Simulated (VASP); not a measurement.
Input of a VASP 6.6.1 run:

INCAR

```
SYSTEM = Na
  ALGO = Normal
  EDIFF = 1E-8
  ENCUT = 400
  GGA_COMPAT = .FALSE.
  ISIF = 2
  ISMEAR = -1
  LASPH = .TRUE.
  LCHARG = .FALSE.
  LEFG = .TRUE.
  LREAL = .FALSE.
  LWAVE = .FALSE.
  NBANDS = 14
  NELM = 120
  PREC = Accurate
  SIGMA = 0.05
```

KPOINTS

```
k-points
0
G
  11 11 6
  0 0 0
```

POSCAR

```
Na
1.0
    3.7670009976      0.0188350050      0.0188350050
   -1.8671889060      3.2529010575      0.0068940903
    0.0307700000      0.0307700000      6.1540000000
Na
2
Direct
    0.3333333333      0.6666666667      0.2500000000
    0.6666666667      0.3333333333      0.7500000000
```

Potentials or basis: VASP PAW LDA potentials, release 64 (Na_pv).

Run with:

```sh
$ cat potpaw_LDA.64/Na_pv/POTCAR > POTCAR
$ mpirun -np 1 vasp_std > vasp.out
```

What does it give for the largest force?

0.003 eV/Å.

Predict the pressure.

-1.1 GPa.

Electric field gradients, principal values (V/Å²):
| atom | least | middle | greatest (by size) |
| --- | --- | --- | --- |
| 1 Na | 0.176 | 0.335 | -0.511 |
| 2 Na | 0.176 | 0.335 | -0.511 |

Caveat: the cell differs from its parent crystal (equal xy, yz and zx shear strains of +1 %); without QUAD_EFG the Cq values of the log hold for a quadrupole moment of 1 mb, not for the nuclei.

Run time: the VASP run behind this (2 atoms in its input) needed 2.2 min (wall time) on one MPI rank of Intel Xeon Platinum 8259CL (Skylake/Cascade Lake). The host was shared with other jobs.
